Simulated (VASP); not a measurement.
A run of VASP 6.6.1:

Contents of INCAR:

```
PREC = Accurate
ENCUT = 520
EDIFF = 1E-7
ISMEAR = -1
SIGMA = 0.05
LREAL = F
LASPH = T
NELM = 80
ALGO = Normal
ISIF = 2
LWAVE = F
LCHARG = F
NBANDS = 14
```

The input KPOINTS:

```
regular mesh
0
Gamma
  1 1 1
```

The input POSCAR:

```
F
1.0
    9.0000000000      0.0000000000      0.0000000000
    0.0000000000      9.5000000000      0.0000000000
    0.0000000000      0.0000000000     10.0000000000
F
2
Direct
    0.5000000000      0.5000000000      0.4308141271
    0.5000000000      0.5000000000      0.5691858729
```

Potentials or basis: VASP PAW LDA potentials, release 64 (F).

Run with:

```sh
$ cat potpaw_LDA.64/F/POTCAR > POTCAR
$ mpirun -np 1 vasp_gam > vasp.out
```

Hardware: 1 thread of Oxide Virtual Turin-like Processor, on a shared host.

How long does it take, and how much memory?

Wall time 48 s on 1 thread of Oxide Virtual Turin-like Processor, with other jobs on the host, peak memory 0.45 GiB. Counts: scf iterations 21, k points 1.
